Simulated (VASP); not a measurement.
# Al2VN3 in VASP: single point with PBE

Aim: the single point of Al2VN3 with PBE.

Program: VASP 6.6.1. These are calculated values, not measurements. Logs are shortened: lines on timing, memory, paths and dates and some standing lists are left out, and cuts for length are marked.

## (1) The cell of the first run

The typed cell holds 12 atoms: a = 2.852 Å, b = 4.966 Å, c = 7.241 Å, α = 90.72°, β = 89.99°, γ = 89.99°.

## (2) Single point, PBE

Input file INCAR:

```
SYSTEM = Al2VN3
ALGO     = Normal         ! electronic algorithm
EDIFF    = 1E-6           ! SCF threshold, eV
ENCUT    = 600            ! plane-wave cutoff, eV
GGA      = PE             ! functional
GGA_COMPAT= .False.      
ISIF     = 2              ! what is computed and relaxed
ISMEAR   = 0              ! smearing method
LASPH    = .True.         ! aspherical terms in the spheres
LCHARG   = .True.         ! write CHGCAR
LELF     = .True.         ! ELF
LREAL    = .False.        ! projectors in reciprocal space
LVHAR    = .True.       
LWAVE    = .False.        ! write WAVECAR
NBANDS   = 46             ! bands
NELM     = 120            ! most SCF steps
PREC     = Accurate       ! precision mode
SIGMA    = 0.2            ! smearing width, eV
```

Input file KPOINTS:

```
k-points
0
Gamma
  8 4 4
  0 0 0
```

Input file POSCAR:

```
Al2VN3
1.0
    2.8517207265      0.0003164955      0.0001657140
    0.0004885986      4.9662391720     -0.0312818783
    0.0005933093     -0.0450849124      7.2406505896
Al V N
4 2 6
Direct
    0.9999608192      0.3349940124      0.3408870198
    0.4999724343      0.8269767323      0.3329844028
    0.5000456470      0.1649996180      0.6591163218
    1.0000408283      0.6730372728      0.6670068094
    0.4999693570      0.4688749473      0.0019782348
    1.0000010592      1.0311185741     -0.0019754170
    1.0000395254      0.3390749710      0.8144499690
    0.5000482348      0.8389172108      0.8272072718
    0.4999288965      0.1609113905      0.1855490066
    0.9999425429      0.6610860111      0.1727829808
    0.5000224162      0.5020539453      0.5000894104
    1.0000282392      0.9979553144      0.4999239895
```

Potentials or basis: VASP PAW PBE potentials, release 64 (Al, V_sv, N).

Started as:

```console
$ cat potpaw_PBE.64/Al/POTCAR potpaw_PBE.64/V_sv/POTCAR potpaw_PBE.64/N/POTCAR > POTCAR
$ mpirun -np 1 vasp_std > vasp.out
```

OUTCAR:

```text
SYSTEM = Al2VN3
   EDIFF = 1E-6
   ENCUT = 600
   GGA = PE
   ISIF = 2
   ISMEAR = 0
   LASPH = .True.
   LREAL = .False.
   NELM = 120
   PREC = Accurate

 ion  position               nearest neighbor table
   1  1.000  0.335  0.341-   9 2.01   9 2.01  11 2.01  11 2.01  10 2.04  12 2.04   2 2.83   2 2.83
                             3 2.85   3 2.85   4 2.88   6 2.89   2 2.90   2 2.90   5 2.92   5 2.92
   2  0.500  0.827  0.333-   9 1.98  10 2.01  10 2.01  11 2.03  12 2.05  12 2.05   1 2.83   1 2.83
                             3 2.88   1 2.90   1 2.90   4 2.92   4 2.92   5 2.97   6 3.00   6 3.00
   3  0.500  0.165  0.659-   7 2.01   7 2.01  12 2.01  12 2.01   8 2.04  11 2.04   4 2.83   4 2.83
                             1 2.85   1 2.85   2 2.88   5 2.89   4 2.90   4 2.90   6 2.92   6 2.92
   4  0.000  0.673  0.667-   7 1.98   8 2.01   8 2.01  12 2.03  11 2.05  11 2.05   3 2.83   3 2.83
                             1 2.88   3 2.90   3 2.90   2 2.92   2 2.92   6 2.97   5 3.00   5 3.00
   5  0.500  0.469  0.002-   9 2.04   7 2.07   7 2.07  10 2.11  10 2.11   8 2.24   6 2.60   6 2.60
                             3 2.89   1 2.92   1 2.92   2 2.97   4 3.00   4 3.00
   6  0.000  0.031  0.998-   7 2.04   9 2.07   9 2.07   8 2.11   8 2.11  10 2.24   5 2.60   5 2.60
                             1 2.89   3 2.92   3 2.92   4 2.97   2 3.00   2 3.00
   7  0.000  0.339  0.814-   4 1.98   3 2.01   3 2.01   6 2.04   5 2.07   5 2.07
   8  0.500  0.839  0.827-   4 2.01   4 2.01   3 2.04   6 2.11   6 2.11   5 2.24
   9  0.500  0.161  0.186-   2 1.98   1 2.01   1 2.01   5 2.04   6 2.07   6 2.07
  10  1.000  0.661  0.173-   2 2.01   2 2.01   1 2.04   5 2.11   5 2.11   6 2.24
  11  0.500  0.502  0.500-   1 2.01   1 2.01   2 2.03   3 2.04   4 2.05   4 2.05
  12  0.000  0.998  0.500-   3 2.01   3 2.01   4 2.03   1 2.04   2 2.05   2 2.05

  LATTYP: Found a triclinic cell.
 ALAT       =     8.7288462945
 B/A-ratio  =     0.5689569444
 C/A-ratio  =     0.3267007635
 COS(alpha) =     0.0002089979
 COS(beta)  =     0.0002345115
 COS(gamma) =     0.5585671133

  Lattice vectors:

 A1 = (  -0.0010819079,  -4.9211542596,  -7.2093687113)
 A2 = (  -0.0004885986,  -4.9662391720,   0.0312818783)
 A3 = (  -2.8517207265,  -0.0003164955,  -0.0001657140)

Analysis of symmetry for initial positions (statically):
=====================================================================
 Subroutine PRICEL returns:
 Original cell was already a primitive cell.

 Routine SETGRP: Setting up the symmetry group for a
 triclinic supercell.

 Subroutine GETGRP returns: Found  1 space group operations
 (whereof  1 operations were pure point group operations)
 out of a pool of  2 trial point group operations.

The static configuration has the point symmetry C_1 .

Analysis of symmetry for dynamics (positions and initial velocities):
=====================================================================
 Subroutine PRICEL returns:
 Original cell was already a primitive cell.

 Routine SETGRP: Setting up the symmetry group for a
 triclinic supercell.

 Subroutine GETGRP returns: Found  1 space group operations
 (whereof  1 operations were pure point group operations)
 out of a pool of  2 trial point group operations.

The dynamic configuration has the point symmetry C_1 .

 Subroutine INISYM returns: Found  1 space group operations
 (whereof  1 operations are pure point group operations),
 and found     1 'primitive' translations

----------------------------------------------------------------------------------------

                                     Primitive cell

  volume of cell :     102.5404

  direct lattice vectors                    reciprocal lattice vectors
     2.851720726  0.000316495  0.000165714     0.350665479 -0.000034682 -0.000028950
     0.000488599  4.966239172 -0.031281878    -0.000022421  0.201367514  0.001253845
     0.000593309 -0.045084912  7.240650590    -0.000008122  0.000869972  0.138114554

  length of vectors
     2.851720749  4.966337716  7.240790976     0.350665482  0.201371418  0.138117294

  position of ions in fractional coordinates (direct lattice)
     0.999960819  0.334994012  0.340887020
     0.499972434  0.826976732  0.332984403
     0.500045647  0.164999618  0.659116322
     0.000040828  0.673037273  0.667006809
     0.499969357  0.468874947  0.001978235
     0.000001059  0.031118574  0.998024583
     0.000039525  0.339074971  0.814449969
     0.500048235  0.838917211  0.827207272
     0.499928897  0.160911390  0.185549007
     0.999942543  0.661086011  0.172782981
     0.500022416  0.502053945  0.500089410
[... 31 lines left out ...]

  Length of vectors
     0.043833185  0.050342855  0.034529324

  Shift w.r.t. Gamma in fractional coordinates (k-lattice)
     0.000000000  0.000000000  0.000000000

 Subroutine IBZKPT returns following result:
 ===========================================

 Found     68 irreducible k-points:

 Following reciprocal coordinates:
            Coordinates               Weight
  0.000000  0.000000  0.000000      1.000000
  0.125000 -0.000000  0.000000      2.000000
  0.250000 -0.000000  0.000000      2.000000
  0.375000 -0.000000  0.000000      2.000000
  0.500000 -0.000000  0.000000      1.000000
 -0.000000  0.250000  0.000000      2.000000
[... 16 lines left out ...]
  0.500000 -0.000000  0.250000      2.000000
 -0.375000  0.000000  0.250000      2.000000
 [... further k-points ...]
   k-points           NKPTS =     68   k-points in BZ     NKDIM =     68   number of bands    NBANDS=     46
   number of dos      NEDOS =    301   number of ions     NIONS =     12
   total plane-waves  NPLWV =  57600
   dimension x,y,z NGX =    24 NGY =   40 NGZ =   60
   dimension x,y,z NGXF=    48 NGYF=   80 NGZF=  120
   ions per type =               4   2   6
   NGX,Y,Z   is equivalent  to a cutoff of  13.99, 13.39, 13.78 a.u.
   NGXF,Y,Z  is equivalent  to a cutoff of  27.98, 26.78, 27.55 a.u.
 SYSTEM =  Al2VN3
   PREC   = accura    normal or accurate (medium, high low for compatibility)
   ISTART =      0    job   : 0-new  1-cont  2-samecut
   ICHARG =      2    charge: 1-file 2-atom 10-const
   ISPIN  =      1    spin polarized calculation?
   LNONCOLLINEAR =      F non collinear calculations
   LSORBIT =      F    spin-orbit coupling
   LASPH  =      T    aspherical Exc in radial PAW
   ENCUT  =  600.0 eV  44.10 Ry    6.64 a.u.   5.70  9.92 14.46*2*pi/ulx,y,z
   NELM   =    120;   NELMIN=  2; NELMDL= -5     # of ELM steps
   EDIFF  = 0.1E-05   stopping-criterion for ELM
   LREAL  =      F    real-space projection
   EDIFFG = 0.1E-04   stopping-criterion for IOM
   NSW    =      0    number of steps for IOM
   IBRION =     -1    ionic relax: 0-MD 1-quasi-New 2-CG
   NFREE  =      0    steps in history (QN), initial steepest desc. (CG)
   ISIF   =      2    stress and relaxation
   ISYM   =      2    0-nonsym 1-usesym 2-fastsym
   POTIM  = 0.5000    time-step for ionic-motion
   TEBEG  =    0.0;   TEEND  =   0.0 temperature during run
   PSTRESS=    0.0 pullay stress
   NELECT =      68.0000    total number of electrons
   NUPDOWN=      -1.0000    fix difference up-down
   EMIN   =  10.00;   EMAX   =-10.00  energy-range for DOS
   EFERMI =   0.00;   METHOD = LEGACY
   ISMEAR =     0;   SIGMA  =   0.20  broadening in eV -4-tet -1-fermi 0-gaus
   EFERMI_NEDOS =   21; number of points for ismear=-14 and -15
   IALGO  =     38    algorithm
   IMIX   =      4    mixing-type and parameters
     AMIX     =   0.40;   BMIX     =  1.00
     AMIX_MAG =   1.60;   BMIX_MAG =  1.00
  volume/ion in A,a.u.               =       8.55        57.66
  Fermi-wavevector in a.u.,A,eV,Ry     =   1.427620  2.697811 27.730034  2.038100
  Thomas-Fermi vector in A             =   2.547770
   LORBIT       =      0    0 simple, 1 ext, 2 COOP (PROOUT), +10 PAW based schemes
   GGA     = PE    functional components
   LHFCALC =     F    Hartree Fock is set to
   AEXX    =    0.0000 exact exchange contribution
   IVDW    =     0    specifies the selected vdW correction
   LEPSILON=     F    determine dielectric tensor
   LRPA    =     F    only Hartree local field effects (RPA)
 non-spin polarized calculation
 Gauss-broadening in eV      SIGMA  =   0.20
  energy-cutoff  :      600.00
  volume of cell :      102.54
 maximum number of plane-waves:      3441
   NGX = 11   NGY = 19   NGZ = 29

 number of electron      67.9999989 magnetization

 Free energy of the ion-electron system (eV)
  ---------------------------------------------------
  ext. energy  EPLUGINS =         0.00000000
  ---------------------------------------------------
  free energy    TOTEN  =       -96.37889168 eV

  energy without entropy =      -96.31610910  energy(sigma->0) =      -96.34750039

 E-fermi :  11.1380     XC(G=0): -12.6703

 val. band max:       11.1326203174   @ k =  -0.0000   0.2500   0.2500
 cond. band min:      11.1594417258   @ k =  -0.0000   0.0000   0.2500
 fundamental gap:      0.0268214084
 Fermi energy:        11.1380345119

 k-point     1 :       0.0000    0.0000    0.0000
  band No.  band energies     occupation
      1     -53.8134      2.00000
      2     -53.7168      2.00000
      3     -27.8941      2.00000
      4     -27.6890      2.00000
      5     -27.6245      2.00000
      6     -27.5413      2.00000
[... 1165 lines left out ...]
     45      18.4425      0.00000
     46      18.6992      0.00000

 [... further k-points ...]

------------------------ aborting loop because EDIFF is reached ----------------------------------------

  FORCE on cell =-STRESS in cart. coord.  units (eV):
  Direction    XX          YY          ZZ          XY          YZ          ZX
  --------------------------------------------------------------------------------------
  -------------------------------------------------------------------------------------
  Total       -0.0342547      0.0484533     -0.0332325     -0.0242428     -0.0225631     -0.0143950
  in kB       -0.5352241      0.7570740     -0.5192517     -0.3787900     -0.3525448     -0.2249200
  external PRESSURE =      -0.0991339 kB  Pullay stress =       0.0000000 kB

 VOLUME and BASIS-vectors are now :
 -----------------------------------------------------------------------------
  energy-cutoff  :      600.00
  volume of cell :      102.54
      direct lattice vectors                 reciprocal lattice vectors
     2.851720726  0.000316495  0.000165714     0.350665479 -0.000034682 -0.000028950
     0.000488599  4.966239172 -0.031281878    -0.000022421  0.201367514  0.001253845
     0.000593309 -0.045084912  7.240650590    -0.000008122  0.000869972  0.138114554

 POSITION                                       TOTAL-FORCE (eV/Angst)
 -----------------------------------------------------------------------------------
      2.85197      1.64861      2.45793         0.000598     -0.000767     -0.001511
      1.42638      4.09211      2.38524        -0.000295     -0.002050     -0.010149
      1.42646      0.78987      4.76735        -0.000485      0.001797      0.001914
      0.00084      3.31239      4.80851         0.000270      0.000548      0.011263
      1.42600      2.32861     -0.00026         0.000699      0.066902      0.002783
      0.00061      0.10955      7.22537        -0.000394     -0.066850     -0.004217
      0.00076      1.64721      5.88654        -0.000225     -0.006388     -0.041790
      1.42690      4.12913      5.96336        -0.000395     -0.011754     -0.035898
      1.42585      0.79092      1.33854         0.001057      0.007674      0.042902
      2.85198      3.27564      1.23055         0.000388      0.011220      0.037210
      1.42647      2.47093      3.60535        -0.001006     -0.001188      0.003213
      0.00086      4.93355      3.58856        -0.000211      0.000856     -0.005719
 -----------------------------------------------------------------------------------
    total drift:                               -0.000004      0.000071      0.000006

  FREE ENERGIE OF THE ION-ELECTRON SYSTEM (eV)
  ---------------------------------------------------
  free  energy   TOTEN  =       -96.3788916788 eV

  energy  without entropy=      -96.3161091032  energy(sigma->0) =      -96.34750039
```

It took 12 min on 1 thread of Oxide Virtual Turin-like, shared host; peak memory 0.4 GiB.

Results:

* Free energy: -96.3789 eV
* Pressure: 0.0 GPa
* Largest force: 0.067 eV/Å
* Band gap on the k mesh: zero (bands 34 and 35 overlap by 0.12 eV)

Forces in eV/Å, atoms in the order of the input:
```
Al   0.001 -0.001 -0.002
Al   0.000 -0.002 -0.010
Al   0.000  0.002  0.002
Al   0.000  0.001  0.011
V    0.001  0.067  0.003
V    0.000 -0.067 -0.004
N    0.000 -0.006 -0.042
N    0.000 -0.012 -0.036
N    0.001  0.008  0.043
N    0.000  0.011  0.037
N   -0.001 -0.001  0.003
N    0.000  0.001 -0.006
```

Stress tensor (GPa, compression positive):
```
-0.05 -0.04 -0.02
-0.04  0.08 -0.04
-0.02 -0.04 -0.05
```

Levels at points of the mesh, in eV from the Fermi level:
```tsv
k point	band 30	band 31	band 32	band 33	band 34	band 35	band 36	band 37	band 38	band 39
(0.00, 0.00, 0.00)	-1.69	-1.58	-1.36	-1.36	-0.26	-0.03	0.30	1.64	1.76	2.44
(0.50, 0.00, 0.00)	-3.74	-3.09	-3.09	-0.59	-0.58	1.16	1.16	1.69	1.69	2.25
(0.00, 0.50, 0.00)	-2.48	-2.17	-2.05	-0.87	-0.25	0.27	0.46	1.44	1.61	2.24
(0.50, 0.50, 0.00)	-3.38	-2.58	-2.58	-1.62	-1.62	1.55	1.55	1.83	1.83	2.69
(0.00, 0.00, 0.50)	-1.85	-1.71	-1.69	-1.23	-0.01	0.18	0.31	1.76	1.76	2.48
(0.50, 0.00, 0.50)	-3.87	-3.09	-3.09	-0.45	-0.45	1.27	1.27	1.73	1.73	2.05
(0.00, 0.50, 0.50)	-2.74	-2.49	-2.26	-1.13	-0.37	0.24	0.52	1.52	1.58	2.03
(0.50, 0.50, 0.50)	-3.19	-3.06	-3.06	-1.26	-1.26	1.56	1.56	1.93	1.93	2.80
```

Caveat: the run has no spin polarisation.

The gap in the log of VASP goes by the Fermi energy; the results here count the filled bands.